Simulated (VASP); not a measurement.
Here is a VASP 6.6.1 calculation.

The input INCAR:

```
SYSTEM = Rh
ALGO = Fast ; EDIFF = 1E-7
ENCUT = 520 ; GGA = PS
ISIF = 2 ; ISMEAR = 0
LASPH = .TRUE. ; LCHARG = .FALSE.
LREAL = .FALSE. ; LWAVE = .FALSE.
NBANDS = 22 ; NELM = 80
PREC = Accurate ; SIGMA = 0.1
```

KPOINTS

```
k-points
0
G
  20 20 14
  0 0 0
```

Contents of POSCAR:

```
Rh
1.0
    1.9278013137      1.9278013137      0.0000000000
   -1.9278013137      1.9278013137      0.0000000000
    0.0000000000      0.0000000000      3.7144203083
Rh
2
Direct
    0.0000000000      0.0000000000      0.0000000000
    0.5000000000      0.5000000000      0.5000000000
```

Potentials or basis: VASP PAW PBE potentials, release 64 (Rh_pv).

Command:

```bash
$ cat potpaw_PBE.64/Rh_pv/POTCAR > POTCAR
$ mpirun -np 1 vasp_std > vasp.out
```

**Question.** What does it give for the band gap on the k mesh?

**Answer.** Zero (bands 15 and 16 overlap by 2.70 eV).

**Question.** Predict the pressure.

**Answer.** -6.0 GPa.

Stress tensor (GPa, compression positive):
```
-8.93  0.00  0.00
 0.00 -8.93  0.00
 0.00  0.00  0.00
```

Caveat: the cell differs from its parent crystal (biaxial strain in the a-b plane: +2.0 %, then relaxed in part); the stress differs along the axes, from -9 to -0 GPa; the PAW data sets were made with another functional, which shifts forces and pressure a little.

A run of the PBEsol single point behind this (2 atoms in its input) took 97 s of wall time on one MPI rank of Intel Xeon 6975P-C (Granite Rapids). The host was shared with other jobs, which can slow a run.
